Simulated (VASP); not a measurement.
A run of VASP 6.6.1 is set up as follows.

INCAR

```
SYSTEM = Hf3TiN3
PREC = Accurate
ENCUT = 520
EDIFF = 1E-6
ISMEAR = 0
SIGMA = 0.2
LREAL = .FALSE.
LASPH = .TRUE.
NELM = 150
ALGO = Normal
ISIF = 2
LWAVE = .FALSE.
LCHARG = .FALSE.
ISPIN = 2
MAGMOM = 0 0 0 1 0 0 0
LORBIT = 11
LMAXMIX = 4
GGA = PE
NBANDS = 42
```

Contents of KPOINTS:

```
Automatic mesh
0
G
  4 4 4
  0 0 0
```

POSCAR

```
Hf3TiN3
1.0
    4.4739159069      0.0000000000      0.0000000000
    0.0000000000      4.4739159069      0.0000000000
    0.0000000000      0.0000000000      4.4739159069
Hf Ti N
3 1 3
Direct
    0.0000000000      0.5000000000      0.5000000000
    0.5000000000      0.0000000000      0.5000000000
    0.5000000000      0.5000000000      0.0000000000
    0.0000000000      0.0000000000      0.0000000000
    0.5000000000      0.0000000000      0.0000000000
    0.0000000000      0.5000000000      0.0000000000
    0.0000000000      0.0000000000      0.5000000000
```

Potentials or basis: VASP PAW PBE potentials, release 64 (Hf_pv, Ti_sv, N).

Command:

```bash
$ cat potpaw_PBE.64/Hf_pv/POTCAR potpaw_PBE.64/Ti_sv/POTCAR potpaw_PBE.64/N/POTCAR > POTCAR
$ mpirun -np 1 vasp_std > vasp.out
```

(1) What does it give for the net moment?

(2) What does it give for the pressure?

## Answers

(1) 0.00 μB per cell.

(2) -1.5 GPa.

Run time: the PBE single point behind this (7 atoms in its input) needed 98 s (wall time) on one MPI rank of Intel Xeon Platinum 8259CL (Skylake/Cascade Lake). The host was shared with other jobs.
